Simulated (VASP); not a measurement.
# SiF in VASP: single point with PBEsol

Aim: the single point of SiF with PBEsol.

All numbers are computed with VASP 6.6.1; they aren't measurements. Logs are shortened: lines on timing, memory, paths and dates and some standing lists are left out, and cuts for length are marked.

### 1 The cell of the first run

The cell holds a molecule in a box, 2 atoms: a = 15.000 Å, b = 15.500 Å, c = 16.000 Å, α = 90.00°, β = 90.00°, γ = 90.00°.

### 2 Single point, PBEsol, collinear spin

INCAR

```
ALGO = Normal
EDIFF = 1E-6
ENCUT = 520
GGA = PS
ISIF = 2
ISMEAR = 0
ISPIN = 2
ISYM = 0
LASPH = T
LCHARG = F
LORBIT = 11
LREAL = F
LWAVE = F
MAGMOM = 1 0
NBANDS = 16
NELM = 150
PREC = Accurate
SIGMA = 0.005
```

KPOINTS

```
k-points
0
Gamma
  1 1 1
```

POSCAR

```
SiF
1.0
   15.0000000000      0.0000000000      0.0000000000
    0.0000000000     15.5000000000      0.0000000000
    0.0000000000      0.0000000000     16.0000000000
Si F
1 1
Direct
    0.4847691341      0.4990241661      0.4515183360
    0.5152308659      0.5009758339      0.5484816640
```

Potentials or basis: VASP PAW PBE potentials, release 64 (Si, F).

Launch:

```bash
> cat potpaw_PBE.64/Si/POTCAR potpaw_PBE.64/F/POTCAR > POTCAR
> mpirun -np 1 vasp_gam > vasp.out
```

OUTCAR:

```text
EDIFF = 1E-6
   ENCUT = 520
   GGA = PS
   ISIF = 2
   ISMEAR = 0
   ISPIN = 2
   ISYM = 0
   LASPH = T
   LORBIT = 11
   LREAL = F
   NELM = 150
   PREC = Accurate

 ion  position               nearest neighbor table
   1  0.485  0.499  0.452-   2 1.62
   2  0.515  0.501  0.548-   1 1.62

IMPORTANT INFORMATION: All symmetrisations will be switched off!
NOSYMM: (Re-)initialisation of all symmetry stuff for point group C_1.

----------------------------------------------------------------------------------------

                                     Primitive cell

  volume of cell :    3720.0000

  direct lattice vectors                    reciprocal lattice vectors
    15.000000000  0.000000000  0.000000000     0.066666667  0.000000000  0.000000000
     0.000000000 15.500000000  0.000000000     0.000000000  0.064516129  0.000000000
     0.000000000  0.000000000 16.000000000     0.000000000  0.000000000  0.062500000

  length of vectors
    15.000000000 15.500000000 16.000000000     0.066666667  0.064516129  0.062500000

  position of ions in fractional coordinates (direct lattice)
     0.484769134  0.499024166  0.451518336
     0.515230866  0.500975834  0.548481664

  ion indices of the primitive-cell ions
   primitive index   ion index
                 1           1
                 2           2

----------------------------------------------------------------------------------------

 KPOINTS: k-points

Automatic generation of k-mesh.
 Grid dimensions read from file:
 generate k-points for:    1    1    1

 Generating k-lattice:

  Cartesian coordinates                     Fractional coordinates (reciprocal lattice)
     0.066666667  0.000000000  0.000000000     1.000000000  0.000000000  0.000000000
     0.000000000  0.064516129  0.000000000     0.000000000  1.000000000  0.000000000
     0.000000000  0.000000000  0.062500000     0.000000000  0.000000000  1.000000000

  Length of vectors
     0.066666667  0.064516129  0.062500000

  Shift w.r.t. Gamma in fractional coordinates (k-lattice)
     0.000000000  0.000000000  0.000000000

 Subroutine IBZKPT returns following result:
 ===========================================

 Found      1 irreducible k-points:

 Following reciprocal coordinates:
            Coordinates               Weight
  0.000000  0.000000  0.000000      1.000000
   k-points           NKPTS =      1   k-points in BZ     NKDIM =      1   number of bands    NBANDS=     16
   number of dos      NEDOS =    301   number of ions     NIONS =      2
   total plane-waves  NPLWV = ******
   dimension x,y,z NGX =   112 NGY =  120 NGZ =  120
   dimension x,y,z NGXF=   224 NGYF=  240 NGZF=  240
   ions per type =               1   1
   NGX,Y,Z   is equivalent  to a cutoff of  12.41, 12.87, 12.47 a.u.
   NGXF,Y,Z  is equivalent  to a cutoff of  24.83, 25.74, 24.94 a.u.
 SYSTEM =  unknown system
   PREC   = accura    normal or accurate (medium, high low for compatibility)
   ISTART =      0    job   : 0-new  1-cont  2-samecut
   ICHARG =      2    charge: 1-file 2-atom 10-const
   ISPIN  =      2    spin polarized calculation?
   LNONCOLLINEAR =      F non collinear calculations
   LSORBIT =      F    spin-orbit coupling
   LASPH  =      T    aspherical Exc in radial PAW
   ENCUT  =  520.0 eV  38.22 Ry    6.18 a.u.  27.89 28.82 29.75*2*pi/ulx,y,z
   NELM   =    150;   NELMIN=  2; NELMDL= -5     # of ELM steps
   EDIFF  = 0.1E-05   stopping-criterion for ELM
   LREAL  =      F    real-space projection
   EDIFFG = 0.1E-04   stopping-criterion for IOM
   NSW    =      0    number of steps for IOM
   IBRION =     -1    ionic relax: 0-MD 1-quasi-New 2-CG
   NFREE  =      0    steps in history (QN), initial steepest desc. (CG)
   ISIF   =      2    stress and relaxation
   ISYM   =      0    0-nonsym 1-usesym 2-fastsym
   POTIM  = 0.5000    time-step for ionic-motion
   TEBEG  =    0.0;   TEEND  =   0.0 temperature during run
   PSTRESS=    0.0 pullay stress
   NELECT =      11.0000    total number of electrons
   NUPDOWN=      -1.0000    fix difference up-down
   EMIN   =  10.00;   EMAX   =-10.00  energy-range for DOS
   EFERMI =   0.00;   METHOD = LEGACY
   ISMEAR =     0;   SIGMA  =   0.01  broadening in eV -4-tet -1-fermi 0-gaus
   EFERMI_NEDOS =   21; number of points for ismear=-14 and -15
   IALGO  =     38    algorithm
   IMIX   =      4    mixing-type and parameters
     AMIX     =   0.40;   BMIX     =  1.00
     AMIX_MAG =   1.60;   BMIX_MAG =  1.00
  volume/ion in A,a.u.               =    1860.00     12551.90
  Fermi-wavevector in a.u.,A,eV,Ry     =   0.234977  0.444042  0.751233  0.055214
  Thomas-Fermi vector in A             =   1.033633
   LORBIT       =     11    0 simple, 1 ext, 2 COOP (PROOUT), +10 PAW based schemes
   GGA     = PS    functional components
   LHFCALC =     F    Hartree Fock is set to
   AEXX    =    0.0000 exact exchange contribution
   IVDW    =     0    specifies the selected vdW correction
   LEPSILON=     F    determine dielectric tensor
   LRPA    =     F    only Hartree local field effects (RPA)
 spin polarized calculation
 Gauss-broadening in eV      SIGMA  =   0.01
  energy-cutoff  :      520.00
  volume of cell :     3720.00
 maximum number of plane-waves:     50071
 NGX is ok and might be reduce to   112

 number of electron      11.0000011 magnetization       1.0000000

 Free energy of the ion-electron system (eV)
  ---------------------------------------------------
  ext. energy  EPLUGINS =         0.00000000
  ---------------------------------------------------
  free energy    TOTEN  =        -8.02435141 eV

  energy without entropy =       -8.02435141  energy(sigma->0) =       -8.02435141

 E-fermi :  -3.7850     XC(G=0):  -0.2614

 val. band max:       -3.8432630022   @ k =   0.0000   0.0000   0.0000
 cond. band min:      -3.6480828891   @ k =   0.0000   0.0000   0.0000
 fundamental gap:      0.1951801130
 Fermi energy:        -3.7850339831

 spin component 1

 k-point     1 :       0.0000    0.0000    0.0000
  band No.  band energies     occupation
      1     -29.9083      1.00000
      2     -13.2167      1.00000
      3     -10.8617      1.00000
      4     -10.7881      1.00000
      5      -8.8716      1.00000
      6      -3.8433      1.00000
[... 8 lines left out ...]
     15       0.6321      0.00000
     16       0.9015      0.00000
 Fermi energy:        -3.7850339831

 spin component 2

 k-point     1 :       0.0000    0.0000    0.0000
  band No.  band energies     occupation
      1     -29.8168      1.00000
      2     -12.9957      1.00000
      3     -10.8116      1.00000
      4     -10.5342      1.00000
      5      -8.2701      1.00000
      6      -3.3052      0.00000
[... 8 lines left out ...]
     15       0.7061      0.00000
     16       1.1200      0.00000

------------------------ aborting loop because EDIFF is reached ----------------------------------------

  FORCE on cell =-STRESS in cart. coord.  units (eV):
  Direction    XX          YY          ZZ          XY          YZ          ZX
  --------------------------------------------------------------------------------------
  -------------------------------------------------------------------------------------
  Total       -0.0145653     -0.0469439      0.3379647      0.0002831      0.0083296      0.1140836
  in kB       -0.0062732     -0.0202184      0.1455590      0.0001219      0.0035875      0.0491350
  external PRESSURE =       0.0396891 kB  Pullay stress =       0.0000000 kB

 VOLUME and BASIS-vectors are now :
 -----------------------------------------------------------------------------
  energy-cutoff  :      520.00
  volume of cell :     3720.00
      direct lattice vectors                 reciprocal lattice vectors
    15.000000000  0.000000000  0.000000000     0.066666667  0.000000000  0.000000000
     0.000000000 15.500000000  0.000000000     0.000000000  0.064516129  0.000000000
     0.000000000  0.000000000 16.000000000     0.000000000  0.000000000  0.062500000

 POSITION                                       TOTAL-FORCE (eV/Angst)
 -----------------------------------------------------------------------------------
      7.27154      7.73487      7.22429        -0.074209     -0.005225     -0.249731
      7.72846      7.76513      8.77571         0.074209      0.005225      0.249731
 -----------------------------------------------------------------------------------
    total drift:                                0.001042      0.000650     -0.001760

  FREE ENERGIE OF THE ION-ELECTRON SYSTEM (eV)
  ---------------------------------------------------
  free  energy   TOTEN  =        -8.0243514051 eV

  energy  without entropy=       -8.0243514051  energy(sigma->0) =       -8.02435141

 total charge

# of ion       s       p       d       tot
------------------------------------------
    1        0.918   0.632   0.000   1.550
    2        1.748   4.356   0.000   6.103
--------------------------------------------------
tot          2.666   4.987   0.000   7.653

 magnetization (x)

# of ion       s       p       d       tot
------------------------------------------
    1        0.005   0.264   0.000   0.270
    2        0.000   0.047   0.000   0.047
--------------------------------------------------
tot          0.005   0.311   0.000   0.317
```

Wall time 13 min (1 thread of AMD EPYC 7R43 (Zen 3), shared host); peak memory 3.4 GiB.

What came out:

```
Free energy                                           : -8.0244 eV
Largest force                                         : 0.261 eV/Å
Gap between the frontier levels                       : 0.20 eV
Net moment                                            : 1.00 μB per cell
Site moments                                          : Si +0.27; F +0.05 μB
Valence electrons inside the program's atomic spheres : Si 1.55; F 6.10
```

Forces in eV/Å, atoms in the order of the input:
```
Si  -0.074 -0.005 -0.250
F    0.074  0.005  0.250
```

Levels at points of the mesh, in eV from the valence-band top:
Spin up:
| k point | band 4 | band 5 | band 6 | band 7 | band 8 | band 9 |
| --- | --- | --- | --- | --- | --- | --- |
| (0.00, 0.00, 0.00) | -6.94 | -5.03 | 0.00 | 0.20 | 2.79 | 3.59 |
Spin down:
```csv
k point,band 3,band 4,band 5,band 6,band 7,band 8
"(0.00, 0.00, 0.00)",-6.97,-6.69,-4.43,0.54,1.47,3.11
```

Caveat: the PAW data sets were made with another functional, which shifts forces and pressure a little.
